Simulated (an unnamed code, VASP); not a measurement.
## Two plane-wave programs on CuI

The input POSCAR:

```
CuI
1.0
    0.0000000000      3.0120289470      3.0120289470
    3.0120289470      0.0000000000      3.0120289470
    3.0120289470      3.0120289470      0.0000000000
Cu I
1 1
Direct
    0.0000000000      0.0000000000      0.0000000000
    0.2500000000      0.2500000000      0.2500000000
```

INCAR.step1

```
  PREC = Accurate
  ENCUT = 520
  EDIFF = 1E-5
  ISMEAR = 0
  SIGMA = 0.01
  LREAL = False
  LASPH = True
  NELM = 60
  ALGO = Normal
  ISIF = 2
  LWAVE = True
  NBANDS = 16
  GGA = PE
```

File INCAR.step2:

```
  PREC = Accurate
  ENCUT = 520
  EDIFF = 1E-7
  ISMEAR = 0
  SIGMA = 0.01
  LREAL = False
  LASPH = True
  NELM = 60
  ALGO = Normal
  ISIF = 2
  LWAVE = False
  LCHARG = True
  METAGGA = R2SCAN
  LHFCALC = True
  AEXX = 0.1
  LMIXTAU = True
  PRECFOCK = Normal
  LELF = True
  LVHAR = True
  NBANDS = 16
  ISTART = 1
```

KPOINTS

```
Automatic mesh
0
Gamma
  6 6 6
```

Input for the unnamed code:

```yaml
crystal:
  lattice:
    - [0.0, 3.012028947, 3.012028947]
    - [3.012028947, 0.0, 3.012028947]
    - [3.012028947, 3.012028947, 0.0]
  atoms:
    - { symbol: Cu, position: [0.0, 0.0, 0.0] }
    - { symbol: I, position: [0.25, 0.25, 0.25] }
kpoints:
  mp_grid: { grid: [6, 6, 6] }
  band_path:
    path:
      - [0.0, 0.0, 0.0]
      - [-0.5, -0.5, 0.0]
      - [-0.375, -0.375, 0.25]
      - [-0.375, 0.0, 0.375]
      - [0.0, 0.0, 0.5]
      - [-0.5, -0.25, 0.25]
    npoints: 1
hamiltonian:
  xc: r2scanh
scf:
  occupations: { method: fixed }
  n_extra_bands: 4
output:
  forces: true
  stress: true
  eigenvalues: true
  write_density: true
  write_potential: true
  elf: true
  volumetric_format: npy
```

Alike in both runs: task single point; functional r2SCANh; k mesh 6 × 6 × 6; no spin polarisation.

```csv
,VASP,unnamed code
version,VASP 6.6.1,unnamed code
potentials or method,"VASP PAW PBE potentials, release 64 (Cu, I)","plane waves, PAW"
plane-wave cutoff (eV),520,500
occupations,"gaussian, width 0.01 eV",fixed
valence electrons in the cell,18,36
```

The unnamed code gave:

| Property | Result |
| --- | --- |
| gap on the k mesh at the Fermi level (eV) | 2.47 |
| pressure (GPa) | 0.3 |

**Question.** Which values does VASP return?

**Answer.** gap on the k mesh at the Fermi level (eV): 2.45; pressure (GPa): 0.2.

VASP's potentials were made for PBE, not for r2SCANh. VASP's potentials hold 18 valence electrons a cell and the unnamed code's 36, so a difference there can come from the potentials and not from the codes. The unnamed code's warnings: stress exchange threshold loose, stress scf threshold loose.

Neither program's run includes spin-orbit coupling.

How long it took:

|  | unnamed code | VASP |
| --- | --- | --- |
| wall time | 61 s | not given |
| run on | 4 threads | 1 core |
| processor | Arm Neoverse V1 | AMD EPYC 7R13 (Zen 3) |
| launch command | `dft run input.yaml --threads 4 --pin off --max-ram 7372MiB --backend cpu --events-out ev --progress --plain --runs-dir out` | `mpirun -np 1 vasp_std > vasp.out` |

Each run was timed once on a host shared with other jobs, which can slow it. A time includes anything else that the run computed. The unnamed code was a development build.
